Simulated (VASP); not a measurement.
PN: single point with PBE

The system is PN.

```
P N
1.0
     3.49503    0.00000    0.00446
     0.00000    6.05725    0.00000
    -2.28004    0.00000    3.84278
P N
4 4
Direct
  0.86187 0.93700 0.66670
  0.86187 0.56300 0.16670
  0.13813 0.43700 0.83330
  0.13813 0.06300 0.33330
  0.88140 0.83430 0.03745
  0.88140 0.66570 0.53745
  0.11860 0.33430 0.46255
  0.11860 0.16570 0.96255
```

```
Program             : VASP 6.6.1
Task                : single point
Functional          : PBE
Potentials or basis : VASP PAW PBE potentials, release 64 (P, N)
Cutoff              : 520 eV
k mesh              : 10 × 6 × 8
Occupations         : gaussian, width 0.02 eV
Spin                : no spin polarisation
```

The pressure is -1.0 GPa and the largest force is 0.062 eV/Å. The band gap on the k mesh is 1.03 eV.

Forces on the atoms (eV/Å):
```
P   -0.010 -0.039  0.047
P   -0.010  0.039  0.047
P    0.010 -0.039 -0.047
P    0.010  0.039 -0.047
N    0.024 -0.002 -0.006
N    0.024  0.002 -0.006
N   -0.024 -0.002  0.006
N   -0.024  0.002  0.006
```

Stress tensor (GPa, compression positive):
```
-0.44  0.00  0.27
 0.00 -1.40  0.00
 0.27  0.00 -1.08
```

Levels at points of the mesh, in eV from the valence-band top:
| k point | band 16 | band 17 | band 18 | band 19 | band 20 | band 21 | band 22 | band 23 | band 24 | band 25 |
| --- | --- | --- | --- | --- | --- | --- | --- | --- | --- | --- |
| (0.00, 0.00, 0.00) | -4.07 | -3.85 | -2.66 | -1.21 | 0.00 | 1.03 | 1.46 | 1.83 | 3.48 | 3.73 |
| (0.50, 0.00, 0.00) | -2.80 | -2.76 | -2.58 | -1.48 | -1.25 | 1.54 | 2.94 | 4.14 | 4.20 | 4.83 |
| (0.00, 0.50, 0.00) | -3.69 | -3.16 | -3.16 | -1.05 | -1.05 | 1.48 | 1.48 | 2.52 | 2.52 | 3.69 |
| (0.50, 0.50, 0.00) | -4.05 | -2.11 | -2.11 | -1.24 | -1.24 | 3.16 | 3.16 | 4.20 | 4.20 | 5.81 |
| (0.00, 0.00, 0.50) | -4.28 | -2.83 | -2.83 | -1.12 | -1.12 | 2.06 | 2.06 | 2.97 | 2.97 | 3.97 |
| (0.50, 0.00, 0.50) | -4.60 | -4.21 | -4.21 | -2.03 | -2.03 | 1.97 | 1.97 | 3.30 | 3.30 | 4.45 |
| (0.00, 0.50, 0.50) | -3.88 | -3.24 | -3.24 | -0.18 | -0.18 | 1.35 | 1.35 | 2.47 | 2.47 | 4.46 |
| (0.50, 0.50, 0.50) | -5.52 | -2.84 | -2.84 | -2.83 | -2.83 | 2.46 | 2.46 | 3.28 | 3.28 | 5.10 |

Run time: 3.6 min on 1 thread of Intel(R) Xeon(R) 6975P-C (Granite Rapids) (shared host), peak memory 0.41 GiB.

A k mesh can miss the band edges.
